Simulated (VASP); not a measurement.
# WC (P-6m2) in VASP: single point with LDA

Aim: the single point of WC with LDA.

Everything below comes from runs of VASP 6.6.1. Logs are shortened: lines on timing, memory, paths and dates and some standing lists are left out, and cuts for length are marked.

### 1 The cell of the first run

The structure is hexagonal, space group P-6m2 (No. 187). The conventional cell has a = 2.882 Å, b = 2.882 Å, c = 2.824 Å, α = 90.00°, β = 90.00°, γ = 120.00°. Within 2.9 Å of W (site symmetry -6m2) lie 6 C at 2.18 Å and 8 W at 2.82 to 2.88 Å. C (site symmetry -6m2) has 6 W at 2.18 Å and 8 C at 2.82 to 2.88 Å within 2.9 Å.

### 2 Single point, LDA

Input file INCAR:

```
SYSTEM = WC
ALGO     = Normal         ! electronic algorithm
EDIFF    = 1E-6           ! SCF threshold, eV
ENCUT    = 600            ! plane-wave cutoff, eV
GGA_COMPAT= .FALSE.      
ISIF     = 2              ! what is computed and relaxed
ISMEAR   = 0              ! smearing method
LASPH    = .TRUE.         ! aspherical terms in the spheres
LCHARG   = .FALSE.        ! write CHGCAR
LREAL    = .FALSE.        ! projectors in reciprocal space
LWAVE    = .FALSE.        ! write WAVECAR
NBANDS   = 16             ! bands
NELM     = 120            ! most SCF steps
PREC     = Accurate       ! precision mode
SIGMA    = 0.1            ! smearing width, eV
```

Input file KPOINTS:

```
k-points
0
G
  18 18 14
  0 0 0
```

Input file POSCAR:

```
WC
1.0
    2.8820700000      0.0000000000      0.0000000000
   -1.4410350000      2.4959458400      0.0000000000
    0.0000000000      0.0000000000      2.8238700000
W C
1 1
Direct
    0.0000000000      0.0000000000      0.0000000000
    0.6666666700      0.3333333300      0.5000000000
```

Potentials or basis: VASP PAW LDA potentials, release 64 (W_sv, C).

On the command line:

```bash
> cat potpaw_LDA.64/W_sv/POTCAR potpaw_LDA.64/C/POTCAR > POTCAR
> mpirun -np 1 vasp_std > vasp.out
```

OUTCAR:

```text
SYSTEM = WC
   EDIFF = 1E-6
   ENCUT = 600
   ISIF = 2
   ISMEAR = 0
   LASPH = .TRUE.
   LREAL = .FALSE.
   NELM = 120
   PREC = Accurate

 ion  position               nearest neighbor table
   1  0.000  0.000  0.000-   2 2.18   2 2.18   2 2.18   2 2.18   2 2.18   2 2.18
   2  0.667  0.333  0.500-   1 2.18   1 2.18   1 2.18   1 2.18   1 2.18   1 2.18

  LATTYP: Found a hexagonal cell.
 ALAT       =     2.8820700000
 C/A-ratio  =     0.9798061810

  Lattice vectors:

 A1 = (   2.8820700000,   0.0000000000,   0.0000000000)
 A2 = (  -1.4410350000,   2.4959458400,   0.0000000000)
 A3 = (   0.0000000000,   0.0000000000,   2.8238700000)

Analysis of symmetry for initial positions (statically):
=====================================================================
 Subroutine PRICEL returns:
 Original cell was already a primitive cell.

 Routine SETGRP: Setting up the symmetry group for a
 hexagonal supercell.

 Subroutine GETGRP returns: Found 12 space group operations
 (whereof 12 operations were pure point group operations)
 out of a pool of 24 trial point group operations.

The static configuration has the point symmetry D_3h.

Analysis of symmetry for dynamics (positions and initial velocities):
=====================================================================
 Subroutine PRICEL returns:
 Original cell was already a primitive cell.

 Routine SETGRP: Setting up the symmetry group for a
 hexagonal supercell.

 Subroutine GETGRP returns: Found 12 space group operations
 (whereof 12 operations were pure point group operations)
 out of a pool of 24 trial point group operations.

The dynamic configuration has the point symmetry D_3h.

 Subroutine INISYM returns: Found 12 space group operations
 (whereof 12 operations are pure point group operations),
 and found     1 'primitive' translations

----------------------------------------------------------------------------------------

                                     Primitive cell

  volume of cell :      20.3135

  direct lattice vectors                    reciprocal lattice vectors
     2.882070000  0.000000000  0.000000000     0.346972835  0.200324860  0.000000000
    -1.441035000  2.495945840  0.000000000     0.000000000  0.400649719  0.000000000
     0.000000000  0.000000000  2.823870000     0.000000000  0.000000000  0.354123950

  length of vectors
     2.882070000  2.882070004  2.823870000     0.400649720  0.400649719  0.354123950

  position of ions in fractional coordinates (direct lattice)
     0.000000000  0.000000000  0.000000000
     0.666666670  0.333333330  0.500000000

  ion indices of the primitive-cell ions
   primitive index   ion index
                 1           1
                 2           2

----------------------------------------------------------------------------------------

 KPOINTS: k-points

Automatic generation of k-mesh.
 Grid dimensions read from file:
 generate k-points for:   18   18   14

 Generating k-lattice:

  Cartesian coordinates                     Fractional coordinates (reciprocal lattice)
     0.019276269  0.011129159  0.000000000     0.055555556  0.000000000  0.000000000
     0.000000000  0.022258318  0.000000000     0.000000000  0.055555556  0.000000000
     0.000000000  0.000000000  0.025294568     0.000000000  0.000000000  0.071428571

  Length of vectors
     0.022258318  0.022258318  0.025294568

  Shift w.r.t. Gamma in fractional coordinates (k-lattice)
     0.000000000  0.000000000  0.000000000

 Subroutine IBZKPT returns following result:
 ===========================================

 Found    296 irreducible k-points:

 Following reciprocal coordinates:
            Coordinates               Weight
  0.000000  0.000000  0.000000      1.000000
  0.055556  0.000000  0.000000      6.000000
  0.111111  0.000000  0.000000      6.000000
  0.166667  0.000000  0.000000      6.000000
  0.222222  0.000000  0.000000      6.000000
  0.277778  0.000000  0.000000      6.000000
[... 16 lines left out ...]
  0.333333  0.111111  0.000000     12.000000
  0.388889  0.111111  0.000000     12.000000
 [... further k-points ...]
   k-points           NKPTS =    296   k-points in BZ     NKDIM =    296   number of bands    NBANDS=     16
   number of dos      NEDOS =    301   number of ions     NIONS =      2
   total plane-waves  NPLWV =  13824
   dimension x,y,z NGX =    24 NGY =   24 NGZ =   24
   dimension x,y,z NGXF=    48 NGYF=   48 NGZF=   48
   ions per type =               1   1
   NGX,Y,Z   is equivalent  to a cutoff of  13.84, 13.84, 14.13 a.u.
   NGXF,Y,Z  is equivalent  to a cutoff of  27.69, 27.69, 28.26 a.u.
 SYSTEM =  WC
   PREC   = accura    normal or accurate (medium, high low for compatibility)
   ISTART =      0    job   : 0-new  1-cont  2-samecut
   ICHARG =      2    charge: 1-file 2-atom 10-const
   ISPIN  =      1    spin polarized calculation?
   LNONCOLLINEAR =      F non collinear calculations
   LSORBIT =      F    spin-orbit coupling
   LASPH  =      T    aspherical Exc in radial PAW
   ENCUT  =  600.0 eV  44.10 Ry    6.64 a.u.   5.76  5.76  5.64*2*pi/ulx,y,z
   NELM   =    120;   NELMIN=  2; NELMDL= -5     # of ELM steps
   EDIFF  = 0.1E-05   stopping-criterion for ELM
   LREAL  =      F    real-space projection
   EDIFFG = 0.1E-04   stopping-criterion for IOM
   NSW    =      0    number of steps for IOM
   IBRION =     -1    ionic relax: 0-MD 1-quasi-New 2-CG
   NFREE  =      0    steps in history (QN), initial steepest desc. (CG)
   ISIF   =      2    stress and relaxation
   ISYM   =      2    0-nonsym 1-usesym 2-fastsym
   POTIM  = 0.5000    time-step for ionic-motion
   TEBEG  =    0.0;   TEEND  =   0.0 temperature during run
   PSTRESS=    0.0 pullay stress
   NELECT =      18.0000    total number of electrons
   NUPDOWN=      -1.0000    fix difference up-down
   EMIN   =  10.00;   EMAX   =-10.00  energy-range for DOS
   EFERMI =   0.00;   METHOD = LEGACY
   ISMEAR =     0;   SIGMA  =   0.10  broadening in eV -4-tet -1-fermi 0-gaus
   EFERMI_NEDOS =   21; number of points for ismear=-14 and -15
   IALGO  =     38    algorithm
   IMIX   =      4    mixing-type and parameters
     AMIX     =   0.40;   BMIX     =  1.00
     AMIX_MAG =   1.60;   BMIX_MAG =  1.00
  volume/ion in A,a.u.               =      10.16        68.54
  Fermi-wavevector in a.u.,A,eV,Ry     =   1.572428  2.971459 33.640826  2.472531
  Thomas-Fermi vector in A             =   2.673864
   LORBIT       =      0    0 simple, 1 ext, 2 COOP (PROOUT), +10 PAW based schemes
   GGA     = CA    functional components
   LHFCALC =     F    Hartree Fock is set to
   AEXX    =    0.0000 exact exchange contribution
   IVDW    =     0    specifies the selected vdW correction
   LEPSILON=     F    determine dielectric tensor
   LRPA    =     F    only Hartree local field effects (RPA)
 non-spin polarized calculation
 Gauss-broadening in eV      SIGMA  =   0.10
  energy-cutoff  :      600.00
  volume of cell :       20.31
 maximum number of plane-waves:       688
 NGX is ok and might be reduce to    24

 number of electron      18.0000000 magnetization

 Free energy of the ion-electron system (eV)
  ---------------------------------------------------
  ext. energy  EPLUGINS =         0.00000000
  ---------------------------------------------------
  free energy    TOTEN  =       -24.70161960 eV

  energy without entropy =      -24.70044039  energy(sigma->0) =      -24.70103000

 E-fermi :  11.3091     XC(G=0): -14.0966

 val. band max:       11.3062593068   @ k =   0.4444   0.0000   0.4286
 cond. band min:      11.3289265767   @ k =   0.3333   0.2222   0.0000
 fundamental gap:      0.0226672700
 Fermi energy:        11.3090693929

 k-point     1 :       0.0000    0.0000    0.0000
  band No.  band energies     occupation
      1     -62.2002      2.00000
      2     -26.4519      2.00000
      3     -26.3247      2.00000
      4     -26.3247      2.00000
      5      -3.1411      2.00000
      6       6.8459      2.00000
[... 8 lines left out ...]
     15      25.8897      0.00000
     16      28.2946      0.00000

 k-point     2 :       0.0556    0.0000    0.0000
  band No.  band energies     occupation
      1     -62.1981      2.00000
      2     -26.4482      2.00000
      3     -26.3537      2.00000
      4     -26.3312      2.00000
      5      -3.0561      2.00000
      6       6.8807      2.00000
[... 8 lines left out ...]
     15      25.6824      0.00000
     16      28.4702      0.00000

 k-point     3 :       0.1111    0.0000    0.0000
  band No.  band energies     occupation
      1     -62.1923      2.00000
      2     -26.4374      2.00000
      3     -26.4365      2.00000
      4     -26.3499      2.00000
      5      -2.8082      2.00000
      6       6.8742      2.00000
[... 8 lines left out ...]
     15      25.3389      0.00000
     16      28.9767      0.00000

 k-point     4 :       0.1667    0.0000    0.0000
  band No.  band energies     occupation
      1     -62.1833      2.00000
      2     -26.5615      2.00000
      3     -26.4208      2.00000
      4     -26.3784      2.00000
      5      -2.4176      2.00000
      6       6.5278      2.00000
[... 8 lines left out ...]
     15      25.1513      0.00000
     16      29.7583      0.00000
[... 324 lines left out ...]
 k-point    22 :       0.2778    0.1111    0.0000
  band No.  band energies     occupation
      1     -62.1464      2.00000
      2     -27.0084      2.00000
      3     -26.5388      2.00000
      4     -26.3525      2.00000
      5      -0.5654      2.00000
      6       4.9428      2.00000
[... 8 lines left out ...]
     15      26.6779      0.00000
     16      28.1946      0.00000

 k-point    23 :       0.3333    0.1111    0.0000
  band No.  band energies     occupation
      1     -62.1379      2.00000
      2     -27.1080      2.00000
      3     -26.5745      2.00000
      4     -26.3366      2.00000
      5      -0.0371      2.00000
      6       4.6122      2.00000
[... 8 lines left out ...]
     15      26.2375      0.00000
     16      28.3945      0.00000

 k-point    24 :       0.3889    0.1111    0.0000
  band No.  band energies     occupation
      1     -62.1324      2.00000
      2     -27.1723      2.00000
      3     -26.5977      2.00000
      4     -26.3262      2.00000
      5       0.3481      2.00000
      6       4.3955      2.00000
[... 8 lines left out ...]
     15      25.3734      0.00000
     16      29.0994      0.00000

 [... further k-points ...]

------------------------ aborting loop because EDIFF is reached ----------------------------------------

  FORCE on cell =-STRESS in cart. coord.  units (eV):
  Direction    XX          YY          ZZ          XY          YZ          ZX
  --------------------------------------------------------------------------------------
  -------------------------------------------------------------------------------------
  Total        0.2769608      0.2769608     -0.1260096      0.0000000     -0.0000000     -0.0000000
  in kB       21.8446187     21.8446188     -9.9387097      0.0000000     -0.0000000     -0.0000000
  external PRESSURE =      11.2501759 kB  Pullay stress =       0.0000000 kB

 VOLUME and BASIS-vectors are now :
 -----------------------------------------------------------------------------
  energy-cutoff  :      600.00
  volume of cell :       20.31
      direct lattice vectors                 reciprocal lattice vectors
     2.882070000  0.000000000  0.000000000     0.346972835  0.200324860  0.000000000
    -1.441035000  2.495945840  0.000000000     0.000000000  0.400649719  0.000000000
     0.000000000  0.000000000  2.823870000     0.000000000  0.000000000  0.354123950

 POSITION                                       TOTAL-FORCE (eV/Angst)
 -----------------------------------------------------------------------------------
      0.00000      0.00000      0.00000         0.000000     -0.000000      0.000000
      1.44104      0.83198      1.41193        -0.000000      0.000000      0.000000
 -----------------------------------------------------------------------------------
    total drift:                               -0.000003      0.000002     -0.000000

  FREE ENERGIE OF THE ION-ELECTRON SYSTEM (eV)
  ---------------------------------------------------
  free  energy   TOTEN  =       -24.7016196050 eV

  energy  without entropy=      -24.7004403935  energy(sigma->0) =      -24.70103000
```

Wall time 67 s (1 thread of Intel Xeon 8481C, shared host); peak memory 0.23 GiB.

What came out:

```
Free energy            : -24.7016 eV
Pressure               : 1.1 GPa
Band gap on the k mesh : zero (bands 9 and 10 overlap by 1.28 eV)
```

Stress tensor (GPa, compression positive):
```
 2.18  0.00  0.00
 0.00  2.18  0.00
 0.00  0.00 -0.99
```

Caveat: spin-orbit coupling is left out, which moves the levels of the heavy elements.

The gap in the log of VASP goes by the Fermi energy; the results here count the filled bands.